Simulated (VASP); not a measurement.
# GeS (Pnma) in VASP: relaxation of cell and atoms with LDA

Aim: the relaxation of cell and atoms of GeS with LDA.

Program: VASP 6.6.1. These are calculated values, not measurements. Logs are shortened: lines on timing, memory, paths and dates and some standing lists are left out, and cuts for length are marked.

**1. The cell of the first run**

It takes space group Pnma (No. 62, orthorhombic). Conventional cell: a = 10.656 Å, b = 3.679 Å, c = 4.358 Å, α = 90.00°, β = 90.00°, γ = 90.00°. Within 3.5 Å of Ge (site symmetry m) lie 6 S at 2.46 to 3.32 Å and 2 Ge at 3.44 Å. Within 3.4 Å of S (site symmetry m) lie 6 Ge at 2.46 to 3.32 Å.

**2. Relaxation of cell and atoms, LDA**

INCAR

```
SYSTEM = GeS
  PREC = Accurate
  ENCUT = 500
  EDIFF = 1E-7
  ISMEAR = 0
  SIGMA = 0.02
  LREAL = .FALSE.
  LASPH = .TRUE.
  NELM = 120
  ALGO = Normal
  ISIF = 3
  LWAVE = .FALSE.
  LCHARG = .FALSE.
  GGA = CA
  IBRION = 2
  NSW = 70
  EDIFFG = -0.005
  GGA_COMPAT = .FALSE.
  NELMIN = 4
```

KPOINTS

```
regular mesh
0
G
  4 8 6
  0 0 0
```

POSCAR

```
GeS
1.0
   10.6563156435      0.0000000000      0.0000000000
    0.0000000000      3.6793767042      0.0000000000
    0.0000000000      0.0000000000      4.3580862059
Ge S
4 4
Direct
    0.1244538396      0.2500000000      0.1352405827
    0.3755461604      0.7500000000      0.6352405827
    0.6244538396      0.2500000000      0.3647594173
    0.8755461604      0.7500000000      0.8647594173
    0.8493944104      0.2500000000      0.4949234723
    0.6506055896      0.7500000000     -0.0050765277
    0.3493944104      0.2500000000      1.0050765277
    0.1506055896      0.7500000000      0.5050765277
```

Potentials or basis: VASP PAW LDA potentials, release 64 (Ge_d, S).

On the command line:

```console
> cat potpaw_LDA.64/Ge_d/POTCAR potpaw_LDA.64/S/POTCAR > POTCAR
> mpirun -np 1 vasp_std > vasp.out
```

OUTCAR:

```text
SYSTEM = GeS
   PREC = Accurate
   ENCUT = 500
   EDIFF = 1E-7
   ISMEAR = 0
   LREAL = .FALSE.
   LASPH = .TRUE.
   NELM = 120
   ISIF = 3
   GGA = CA
   IBRION = 2
   NSW = 70
   EDIFFG = -0.005
   NELMIN = 4

 ion  position               nearest neighbor table
   1  0.124  0.250  0.135-   8 2.46   8 2.46   7 2.46
   2  0.376  0.750  0.635-   7 2.46   7 2.46   8 2.46
   3  0.624  0.250  0.365-   6 2.46   6 2.46   5 2.46
   4  0.876  0.750  0.865-   5 2.46   5 2.46   6 2.46
   5  0.849  0.250  0.495-   4 2.46   4 2.46   3 2.46
   6  0.651  0.750  0.995-   3 2.46   3 2.46   4 2.46
   7  0.349  0.250  0.005-   2 2.46   2 2.46   1 2.46
   8  0.151  0.750  0.505-   1 2.46   1 2.46   2 2.46

  LATTYP: Found a simple orthorhombic cell.
 ALAT       =     3.6793767042
 B/A-ratio  =     1.1844631730
 C/A-ratio  =     2.8962284920

  Lattice vectors:

 A1 = (   0.0000000000,   3.6793767042,   0.0000000000)
 A2 = (   0.0000000000,   0.0000000000,   4.3580862059)
 A3 = (  10.6563156435,   0.0000000000,   0.0000000000)

Analysis of symmetry for initial positions (statically):
=====================================================================
 Subroutine PRICEL returns:
 Original cell was already a primitive cell.

 Routine SETGRP: Setting up the symmetry group for a
 simple orthorhombic supercell.

 Subroutine GETGRP returns: Found  8 space group operations
 (whereof  2 operations were pure point group operations)
 out of a pool of  8 trial point group operations.

The static configuration has the point symmetry S_2 .
 The point group associated with its full space group is D_2h.

Analysis of symmetry for dynamics (positions and initial velocities):
=====================================================================
 Subroutine PRICEL returns:
 Original cell was already a primitive cell.

 Routine SETGRP: Setting up the symmetry group for a
 simple orthorhombic supercell.

 Subroutine GETGRP returns: Found  8 space group operations
 (whereof  2 operations were pure point group operations)
 out of a pool of  8 trial point group operations.

The dynamic configuration has the point symmetry S_2 .
 The point group associated with its full space group is D_2h.

 Subroutine INISYM returns: Found  8 space group operations
 (whereof  2 operations are pure point group operations),
 and found     1 'primitive' translations

----------------------------------------------------------------------------------------

                                     Primitive cell

  volume of cell :     170.8745

  direct lattice vectors                    reciprocal lattice vectors
    10.656315643  0.000000000  0.000000000     0.093841064  0.000000000  0.000000000
     0.000000000  3.679376704  0.000000000     0.000000000  0.271785164  0.000000000
     0.000000000  0.000000000  4.358086206     0.000000000  0.000000000  0.229458518

  length of vectors
    10.656315643  3.679376704  4.358086206     0.093841064  0.271785164  0.229458518

  position of ions in fractional coordinates (direct lattice)
     0.124453840  0.250000000  0.135240583
     0.375546160  0.750000000  0.635240583
     0.624453840  0.250000000  0.364759417
     0.875546160  0.750000000  0.864759417
     0.849394410  0.250000000  0.494923472
     0.650605590  0.750000000  0.994923472
     0.349394410  0.250000000  0.005076528
     0.150605590  0.750000000  0.505076528

  ion indices of the primitive-cell ions
   primitive index   ion index
                 1           1
                 2           2
                 3           3
                 4           4
                 5           5
                 6           6
                 7           7
                 8           8

----------------------------------------------------------------------------------------

 KPOINTS: regular mesh

Automatic generation of k-mesh.
 Grid dimensions read from file:
 generate k-points for:    4    8    6

 Generating k-lattice:

  Cartesian coordinates                     Fractional coordinates (reciprocal lattice)
     0.023460266  0.000000000  0.000000000     0.250000000  0.000000000  0.000000000
     0.000000000  0.033973145  0.000000000     0.000000000  0.125000000  0.000000000
     0.000000000  0.000000000  0.038243086     0.000000000  0.000000000  0.166666667

  Length of vectors
     0.023460266  0.033973145  0.038243086

  Shift w.r.t. Gamma in fractional coordinates (k-lattice)
     0.000000000  0.000000000  0.000000000

 Subroutine IBZKPT returns following result:
 ===========================================

 Found     60 irreducible k-points:

 Following reciprocal coordinates:
            Coordinates               Weight
  0.000000  0.000000  0.000000      1.000000
  0.250000  0.000000  0.000000      2.000000
  0.500000  0.000000  0.000000      1.000000
  0.000000  0.125000  0.000000      2.000000
  0.250000  0.125000  0.000000      4.000000
  0.500000  0.125000  0.000000      2.000000
[... 16 lines left out ...]
  0.250000  0.250000  0.166667      8.000000
  0.500000  0.250000  0.166667      4.000000
 [... further k-points ...]
   k-points           NKPTS =     60   k-points in BZ     NKDIM =     60   number of bands    NBANDS=     48
   number of dos      NEDOS =    301   number of ions     NIONS =      8
   total plane-waves  NPLWV =  71680
   dimension x,y,z NGX =    80 NGY =   28 NGZ =   32
   dimension x,y,z NGXF=   160 NGYF=   56 NGZF=   64
   ions per type =               4   4
   NGX,Y,Z   is equivalent  to a cutoff of  12.48, 12.65, 12.21 a.u.
   NGXF,Y,Z  is equivalent  to a cutoff of  24.96, 25.30, 24.41 a.u.
 SYSTEM =  GeS
   PREC   = accura    normal or accurate (medium, high low for compatibility)
   ISTART =      0    job   : 0-new  1-cont  2-samecut
   ICHARG =      2    charge: 1-file 2-atom 10-const
   ISPIN  =      1    spin polarized calculation?
   LNONCOLLINEAR =      F non collinear calculations
   LSORBIT =      F    spin-orbit coupling
   LASPH  =      T    aspherical Exc in radial PAW
   ENCUT  =  500.0 eV  36.75 Ry    6.06 a.u.  19.43  6.71  7.95*2*pi/ulx,y,z
   NELM   =    120;   NELMIN=  4; NELMDL= -5     # of ELM steps
   EDIFF  = 0.1E-06   stopping-criterion for ELM
   LREAL  =      F    real-space projection
   EDIFFG = -.5E-02   stopping-criterion for IOM
   NSW    =     70    number of steps for IOM
   IBRION =      2    ionic relax: 0-MD 1-quasi-New 2-CG
   NFREE  =      1    steps in history (QN), initial steepest desc. (CG)
   ISIF   =      3    stress and relaxation
   ISYM   =      2    0-nonsym 1-usesym 2-fastsym
   POTIM  = 0.5000    time-step for ionic-motion
   TEBEG  =    0.0;   TEEND  =   0.0 temperature during run
   PSTRESS=    0.0 pullay stress
   NELECT =      80.0000    total number of electrons
   NUPDOWN=      -1.0000    fix difference up-down
   EMIN   =  10.00;   EMAX   =-10.00  energy-range for DOS
   EFERMI =   0.00;   METHOD = LEGACY
   ISMEAR =     0;   SIGMA  =   0.02  broadening in eV -4-tet -1-fermi 0-gaus
   EFERMI_NEDOS =   21; number of points for ismear=-14 and -15
   IALGO  =     38    algorithm
   IMIX   =      4    mixing-type and parameters
     AMIX     =   0.40;   BMIX     =  1.00
     AMIX_MAG =   1.60;   BMIX_MAG =  1.00
  volume/ion in A,a.u.               =      21.36       144.14
  Fermi-wavevector in a.u.,A,eV,Ry     =   1.271196  2.402212 21.986181  1.615939
  Thomas-Fermi vector in A             =   2.404142
   LORBIT       =      0    0 simple, 1 ext, 2 COOP (PROOUT), +10 PAW based schemes
   GGA     = CA    functional components
   LHFCALC =     F    Hartree Fock is set to
   AEXX    =    0.0000 exact exchange contribution
   IVDW    =     0    specifies the selected vdW correction
   LEPSILON=     F    determine dielectric tensor
   LRPA    =     F    only Hartree local field effects (RPA)
 conjugate gradient relaxation of ions
 non-spin polarized calculation
 Gauss-broadening in eV      SIGMA  =   0.02
  energy-cutoff  :      500.00
  volume of cell :      170.87
 maximum number of plane-waves:      4372
 NGX is ok and might be reduce to    80

--------------------------------------- Ionic step        1  -------------------------------------------

 number of electron      80.0000038 magnetization

 Free energy of the ion-electron system (eV)
  ---------------------------------------------------
  ext. energy  EPLUGINS =         0.00000000
  ---------------------------------------------------
  free energy    TOTEN  =       -41.65228396 eV

  energy without entropy =      -41.65228396  energy(sigma->0) =      -41.65228396

------------------------ aborting loop because EDIFF is reached ----------------------------------------

  FORCE on cell =-STRESS in cart. coord.  units (eV):
  Direction    XX          YY          ZZ          XY          YZ          ZX
  --------------------------------------------------------------------------------------
  -------------------------------------------------------------------------------------
  Total       -4.5448088     -4.7008730     -4.4590922      0.0000000     -0.0000000      0.0000000
  in kB      -42.6136812    -44.0769927    -41.8099732      0.0000000     -0.0000000      0.0000000
  external PRESSURE =     -42.8335490 kB  Pullay stress =       0.0000000 kB
[... 107 lines left out ...]
  FREE ENERGIE OF THE ION-ELECTRON SYSTEM (eV)
  ---------------------------------------------------
  free  energy   TOTEN  =       -41.8006641913 eV

  energy  without entropy=      -41.8006641913  energy(sigma->0) =      -41.80066419

[... ionic steps 4 to 27 ...]

--------------------------------------- Ionic step       28  -------------------------------------------

 number of electron      80.0000038 magnetization

------------------------ aborting loop because EDIFF is reached ----------------------------------------
[... 79 lines left out ...]
--------------------------------------- Ionic step       30  -------------------------------------------

 number of electron      80.0000038 magnetization

 Free energy of the ion-electron system (eV)
  ---------------------------------------------------
  ext. energy  EPLUGINS =         0.00000000
  ---------------------------------------------------
  free energy    TOTEN  =       -41.90130093 eV

  energy without entropy =      -41.90130093  energy(sigma->0) =      -41.90130093

 E-fermi :   5.8477     XC(G=0): -10.8496

 val. band max:        5.7535389109   @ k =   0.0000   0.0000   0.3333
 cond. band min:       6.4582654961   @ k =   0.0000   0.0000   0.0000
 fundamental gap:      0.7047265852
 Fermi energy:         5.8476511754

 k-point     1 :       0.0000    0.0000    0.0000
  band No.  band energies     occupation
      1     -18.8952      2.00000
      2     -18.8877      2.00000
      3     -18.8857      2.00000
      4     -18.8814      2.00000
      5     -18.8807      2.00000
      6     -18.8790      2.00000
[... 1213 lines left out ...]
     47       9.6711      0.00000
     48       9.6711      0.00000

 [... further k-points ...]

------------------------ aborting loop because EDIFF is reached ----------------------------------------

  FORCE on cell =-STRESS in cart. coord.  units (eV):
  Direction    XX          YY          ZZ          XY          YZ          ZX
  --------------------------------------------------------------------------------------
  -------------------------------------------------------------------------------------
  Total       -0.0058972      0.0361377     -0.0291576      0.0000000      0.0000000      0.0000000
  in kB       -0.0622647      0.3815519     -0.3078547      0.0000000      0.0000000      0.0000000
  external PRESSURE =       0.0038108 kB  Pullay stress =       0.0000000 kB
[... 23 lines left out ...]
  FREE ENERGIE OF THE ION-ELECTRON SYSTEM (eV)
  ---------------------------------------------------
  free  energy   TOTEN  =       -41.9013009284 eV

  energy  without entropy=      -41.9013009284  energy(sigma->0) =      -41.90130093

 reached required accuracy - stopping structural energy minimisation
```

Run time: 2.7 h. Hardware: 1 thread of Oxide Virtual Turin-like, shared host; peak memory 0.4 GiB.

Results:

```yaml
Free_energy: -41.9013 eV
Relaxed_volume: 18.97 Å³/atom
Relaxed_cell: a = 10.187 Å, b = 3.638 Å, c = 4.094 Å, α = 90.00°, β = 90.00°, γ = 90.00°
Space_group_after_relaxing_to_0.1_Å: Pnma (No. 62)
Energy_gained_by_relaxing: 31.1 meV/atom
Ionic_steps: 30
Pressure_after_relaxing: 0.0 GPa
Band_gap_on_the_k_mesh: 0.70 eV (least direct gap 1.00 eV)
```

Forces in eV/Å, atoms in the order of the input:
```
Ge  -0.001  0.000  0.000
Ge   0.001  0.000  0.000
Ge  -0.001  0.000  0.000
Ge   0.001  0.000  0.000
S    0.002  0.000 -0.001
S   -0.002  0.000 -0.001
S    0.002  0.000  0.001
S   -0.002  0.000  0.001
```

Step by step:
| step | energy change (eV) | largest force (eV/Å) | pressure (GPa) | volume (Å³) |
| --- | --- | --- | --- | --- |
| 1 | 0.0000 | 0.1652 | -4.28 | 170.87 |
| 2 | -0.1292 | 0.5474 | 1.47 | 157.14 |
| 3 | -0.1484 | 0.3492 | -0.21 | 160.58 |
| 4 | -0.1779 | 0.2699 | -0.19 | 158.85 |
| 5 | -0.2171 | 0.0983 | 0.19 | 153.71 |
| 6 | -0.2364 | 0.0601 | -0.21 | 153.36 |
| 7 | -0.2437 | 0.0784 | -0.60 | 152.95 |
| 8 | -0.2412 | 0.1065 | 0.92 | 149.82 |
| 9 | -0.2474 | 0.0247 | 0.03 | 151.59 |
| 10 | -0.2474 | 0.0238 | 0.06 | 151.56 |
| 11 | -0.2477 | 0.0163 | 0.01 | 151.68 |
| 12 | -0.2477 | 0.0149 | -0.03 | 151.79 |
| 13 | -0.2480 | 0.0167 | -0.01 | 151.78 |
| 14 | -0.2481 | 0.0213 | 0.01 | 151.77 |
| 15 | -0.2480 | 0.0303 | 0.03 | 151.76 |
| 16 | -0.2481 | 0.0244 | 0.01 | 151.77 |
| 17 | -0.2483 | 0.0164 | -0.04 | 151.80 |
| 18 | -0.2484 | 0.0146 | -0.07 | 151.84 |
| 19 | -0.2484 | 0.0298 | -0.09 | 151.91 |
| 20 | -0.2484 | 0.0212 | -0.04 | 151.87 |
| 21 | -0.2486 | 0.0196 | 0.05 | 151.72 |
| 22 | -0.2487 | 0.0195 | 0.06 | 151.67 |
| 23 | -0.2487 | 0.0202 | 0.13 | 151.57 |
| 24 | -0.2488 | 0.0179 | 0.09 | 151.59 |
| 25 | -0.2489 | 0.0112 | 0.03 | 151.64 |
| 26 | -0.2490 | 0.0040 | 0.02 | 151.75 |
| 27 | -0.2490 | 0.0039 | 0.06 | 151.71 |
| 28 | -0.2490 | 0.0032 | 0.01 | 151.72 |
| 29 | -0.2490 | 0.0036 | 0.03 | 151.71 |
| 30 | -0.2490 | 0.0025 | 0.00 | 151.75 |

Final structure:
```
CELL_PARAMETERS angstrom
10.18676 0.00000 0.00000
0.00000 3.63823 0.00000
0.00000 0.00000 4.09441
ATOMIC_POSITIONS crystal
Ge 0.11841 0.25000 0.11881
Ge 0.38159 0.75000 0.61881
Ge 0.61841 0.25000 0.38119
Ge 0.88159 0.75000 0.88119
S 0.85300 0.25000 0.49316
S 0.64700 0.75000 0.99316
S 0.35300 0.25000 0.00684
S 0.14700 0.75000 0.50684
```
